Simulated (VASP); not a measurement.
Input of a VASP 6.6.1 run:

Contents of POSCAR:

```
SnO2
1.0
   -1.9995434671      2.1495092271      5.1020851544
    1.9995434671     -2.1495092271      5.1020851544
    1.9995434671      2.1495092271     -5.1020851544
Sn O
2 4
Direct
    0.7500000000      0.2500000000      0.5000000000
    0.0000000000      0.0000000000      0.0000000000
    0.7963663280      0.7963663280      0.0000000000
    0.9536336720      0.4536336720      0.5000000000
    0.2036336720      0.2036336720      0.0000000000
    0.5463663280      0.0463663280      0.5000000000
```

The input INCAR.step1:

```
SYSTEM = SnO2
PREC     = Accurate       ! precision mode
ENCUT    = 520            ! plane-wave cutoff, eV
ISMEAR   = 0              ! smearing method
SIGMA    = 0.05           ! smearing width, eV
LREAL    = .FALSE.        ! projectors in reciprocal space
LASPH    = .TRUE.         ! aspherical terms in the spheres
NELM     = 100            ! most SCF steps
NBANDS   = 35             ! bands
GGA      = PE             ! functional
ALGO     = Normal         ! electronic algorithm
EDIFF    = 1E-4           ! SCF threshold, eV
LWAVE    = .TRUE.         ! write WAVECAR
LCHARG   = .FALSE.        ! write CHGCAR
```

File INCAR.step2:

```
SYSTEM = SnO2
PREC     = Accurate       ! precision mode
ENCUT    = 520            ! plane-wave cutoff, eV
EDIFF    = 1E-7           ! SCF threshold, eV
ISMEAR   = 0              ! smearing method
SIGMA    = 0.05           ! smearing width, eV
LREAL    = .FALSE.        ! projectors in reciprocal space
LASPH    = .TRUE.         ! aspherical terms in the spheres
NELM     = 100            ! most SCF steps
ALGO     = Normal         ! electronic algorithm
ISIF     = 2              ! what is computed and relaxed
LWAVE    = .FALSE.        ! write WAVECAR
LCHARG   = .TRUE.         ! write CHGCAR
METAGGA  = R2SCAN         ! meta-GGA
LMIXTAU  = .TRUE.       
LELF     = .TRUE.         ! ELF
LVHAR    = .TRUE.       
NBANDS   = 35             ! bands
ISTART   = 1
```

Contents of KPOINTS:

```
Automatic mesh
0
G
  10 10 10
  0 0 0
```

Potentials or basis: VASP PAW PBE potentials, release 64 (Sn_d, O).

The run is started by

```bash
$ cat potpaw_PBE.64/Sn_d/POTCAR potpaw_PBE.64/O/POTCAR > POTCAR
$ cp INCAR.step1 INCAR
$ mpirun -np 1 vasp_std > vasp.out
$ cp INCAR.step2 INCAR
$ mpirun -np 1 vasp_std > vasp.out
```

(1) Predict the band gap on the k mesh.

(2) Predict the largest force.

## Answers

(1) 1.73 eV (least direct gap 1.80 eV).

(2) 1.350 eV/Å.

Caveat: the cell differs from its parent crystal (strain +0.0750 x Voigt [0, 1, 0, 0, 0, 0]); the PAW data sets were made with another functional, which shifts forces and pressure a little; spin-orbit coupling is left out, which moves the levels of the heavy elements.

The r2SCAN single point behind this (6 atoms in its input) took 1.8 h of wall time on one MPI rank of Intel Xeon 8259CL. The host was shared with other jobs, which can slow a run.
